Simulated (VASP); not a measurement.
ZrHg, 2 atoms in the cell. Symmetry: P4/mmm, No. 123, tetragonal system. Conventional cell: a = 2.963 Å, b = 2.963 Å, c = 4.368 Å, α = 90.00°, β = 90.00°, γ = 90.00°. Zr (site symmetry 4/mmm) has 4 Zr at 2.96 Å and 8 Hg at 3.03 Å within 3.9 Å. Hg (site symmetry 4/mmm) has 4 Hg at 2.96 Å and 8 Zr at 3.03 Å within 3.9 Å.  This cell differs from its parent crystal: biaxial strain in the a-b plane: -4.5 %.

| Quantity | Value |
| --- | --- |
| Program | VASP 6.6.1 |
| Task | single point |
| Functional | PBEsol |
| Potentials or basis | VASP PAW PBE potentials, release 64 (Zr_sv, Hg_sv_GW) |
| Cutoff | 550 eV |
| k mesh | 14 × 14 × 10 |
| Occupations | gaussian, width 0.1 eV |
| Spin | no spin polarisation |
| Dipole correction | no |
| Further INCAR settings | ALGO = Normal; EDIFF = 1e-06; NBANDS = 23 |

Potentials or basis: VASP PAW PBE potentials, release 64 (Zr_sv, Hg_sv_GW).

Run with:

```sh
$ cat potpaw_PBE.64/Zr_sv/POTCAR potpaw_PBE.64/Hg_sv_GW/POTCAR > POTCAR
$ mpirun -np 1 vasp_std > vasp.out
```

Hardware: 1 thread of Intel(R) Xeon(R) 6975P-C (Granite Rapids), with other jobs on the host.

Q: Estimate the wall time of this run.

A: Run time: 60 s on 1 thread of Intel(R) Xeon(R) 6975P-C (Granite Rapids), on a shared host, peak memory 0.36 GiB. Counts: scf iterations 12, k points 216.
